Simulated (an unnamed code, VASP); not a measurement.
## MoOsSe2S2: VASP beside the unnamed code

Contents of INCAR:

```
SYSTEM = MoOsSe2S2
  ALGO = Normal
  EDIFF = 1E-6
  ENCUT = 520
  GGA = PE
  ISIF = 2
  ISMEAR = 0
  IVDW = 12
  LASPH = .True.
  LCHARG = .True.
  LELF = .True.
  LREAL = .False.
  LVHAR = .True.
  LWAVE = .False.
  NBANDS = 32
  NELM = 80
  PREC = Accurate
  SIGMA = 0.1
```

Contents of KPOINTS:

```
k-points
0
Gamma
  12 12 4
  0 0 0
```

Contents of POSCAR:

```
MoOsSe2S2
1.0
    3.1872296484      0.0000000000      0.0000000000
   -1.5936148242      2.7602218432      0.0000000000
    0.0000000000      0.0000000000     13.4817244821
Mo Os Se S
1 1 2 2
Direct
    0.0000000000      0.0000000000      0.5000000000
    0.0000000000      0.0000000000      0.0000000000
    0.6666666667      0.3333333333      0.8721561155
    0.6666666667      0.3333333333      0.1278438845
    0.6666666667      0.3333333333      0.6153959040
    0.6666666667      0.3333333333      0.3846040960
```

Input for the unnamed code:

```yaml
crystal:
  lattice:
    - [3.1872296484, 0.0, 0.0]
    - [-1.5936148242, 2.7602218432, 0.0]
    - [0.0, 0.0, 13.4817244821]
  atoms:
    - { symbol: Mo, position: [0.0, 0.0, 0.5] }
    - { symbol: Os, position: [0.0, 0.0, 0.0] }
    - { symbol: Se, position: [0.6666666667, 0.3333333333, 0.8721561155] }
    - { symbol: Se, position: [0.6666666667, 0.3333333333, 0.1278438845] }
    - { symbol: S, position: [0.6666666667, 0.3333333333, 0.615395904] }
    - { symbol: S, position: [0.6666666667, 0.3333333333, 0.384604096] }
basis:
  ecutwfc: 420
kpoints:
  mp_grid: { grid: [12, 12, 4] }
  band_path:
    path:
      - [[0.0, 0.0, 0.0], [0.5, 0.0, 0.0], [0.33333333, 0.33333333, 0.0], [0.0, 0.0, 0.0], [0.0, 0.0, 0.5], [0.5, 0.0, 0.5], [0.33333333, 0.33333333, 0.5], [0.0, 0.0, 0.5]]
      - [[0.5, 0.0, 0.5], [0.5, 0.0, 0.0]]
      - [[0.33333333, 0.33333333, 0.5], [0.33333333, 0.33333333, 0.0]]
    npoints: 14
hamiltonian:
  xc: pbe
  dispersion: d3bj
scf:
  occupations: { method: gaussian, width: 0.1 }
  n_extra_bands: 15
output:
  forces: true
  stress: true
  eigenvalues: true
  populations: true
  dos: { projected: true, de: 0.02, nscf_kmesh: { grid: [15, 15, 5] } }
  bader: true
  write_density: true
  write_potential: true
  elf: true
  volumetric_format: npy
checkpoint:
  read: start.run
  write: ck
  compress: false
  write_wavefunctions: false
  write_every: 100000
```

Alike in both runs: task single point; functional PBE; dispersion D3(BJ); k mesh 12 × 12 × 4; occupations gaussian, width 0.1 eV; no spin polarisation.

|  | VASP | unnamed code |
| --- | --- | --- |
| version | VASP 6.6.1 | unnamed code |
| potentials or method | VASP PAW PBE potentials, release 64 (Mo_sv, Os, Se, S), cutoff 520 eV | scalar-relativistic, plane waves, PAW |
| valence electrons in the cell | 46 | 74 |

VASP gave:

| Property | Result |
| --- | --- |
| gap on the k mesh at the Fermi level (eV) | none |
| pressure (GPa) | 0.2 |
| rms of the force components (eV/Å) | 0.016 |

Estimate the unnamed code's values.

gap on the k mesh at the Fermi level (eV): none; pressure (GPa): 0.0; rms of the force components (eV/Å): 0.000.

Atom by atom the forces differ by 0.016 eV/Å (rms over components). A gap of «none» marks a metal or a gap that the smearing closes. VASP's potentials hold 46 valence electrons a cell and the unnamed code's 74, so a difference there can come from the potentials and not from the codes.

Spin-orbit coupling is off throughout.

Run times:

|  | VASP | unnamed code |
| --- | --- | --- |
| wall time | not given | 166 s |
| run on | 1 core | 1 thread |
| processor | Intel Xeon 6975P-C (Granite Rapids) | Intel Xeon at 2.7 GHz |
| launch command | `mpirun -np 1 vasp_std > vasp.out` | `dft run input.yaml --threads 1 --pin off --max-ram 2560MiB --backend cpu --events-out ev --progress --plain --runs-dir out` |

Each run was timed once on a shared host, so it is rough. A time includes anything else that the run computed. The unnamed code was a development build.
